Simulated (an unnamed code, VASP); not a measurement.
Two plane-wave programs on Ti5Al6Ni

```xyz
12
Lattice="2.8408 0.0003 0.0000 0.0003 2.8406 0.0001 -0.0001 -0.0023 23.1095" Properties=species:S:1:pos:R:3 pbc="T T T"
Ti    1.4205    1.4185   19.0686
Ti    1.4206    1.4204    0.0000
Ti    1.4206    1.4200    4.0410
Ti    1.4205    1.4196    8.0730
Ti    1.4204    1.4189   15.0366
Al   -0.0001   -0.0017   17.0537
Al   -0.0001   -0.0021   21.0897
Al    0.0000   -0.0002    2.0197
Al    0.0000   -0.0006    6.0558
Al    0.0000   -0.0010   10.0700
Al   -0.0001   -0.0013   13.0395
Ni    1.4204    1.4193   11.5548
```

Change from the starting cell: cell x1, atoms moved at random (sigma 0.05 Å) and cell strained at random (1.5 %), then relaxed without symmetry.

Alike in both runs: functional PBE; k mesh 8 × 8 × 1; occupations gaussian, width 0.2 eV; no spin polarisation.

The unnamed code relaxed the structure, and its values are those at the end. VASP's run is a single point on that final structure, the one shown.

```csv
,VASP,unnamed code
version,VASP 6.6.1,unnamed code
potentials or method,"VASP PAW PBE potentials, release 64 (Ti_sv, Al, Ni)","scalar-relativistic, plane waves, PAW"
plane-wave cutoff (eV),520,420
valence electrons in the cell,88,96
```

VASP gave:

```
gap on the k mesh at the Fermi level (eV) : none
pressure (GPa)                            : -0.1
```

Q: What did the unnamed code give for the same quantities?

A: gap on the k mesh at the Fermi level (eV): none; pressure (GPa): 0.0.

A gap of «none» marks a metal or a gap that the smearing closes. VASP's potentials hold 88 valence electrons a cell and the unnamed code's 96, so a difference there can come from the potentials and not from the codes.

Cost of the runs:

|  | unnamed code | VASP |
| --- | --- | --- |
| wall time | 130 s | not given |
| run on | 1 thread | 1 core |
| processor | Intel Xeon 6975P-C (Granite Rapids) | Intel Xeon Platinum 8488C (Sapphire Rapids) |
| launch command | `dft run input.yaml --threads 1 --pin off --max-ram 2560MiB --backend cpu --events-out ev --progress --plain --runs-dir out` | `mpirun -np 1 vasp_std > vasp.out` |

Each time is that of a single run on a shared host, so it is rough. The unnamed code's time covers its whole relaxation, of 6 steps. The unnamed code was a development build. These times show the scale of the cost.
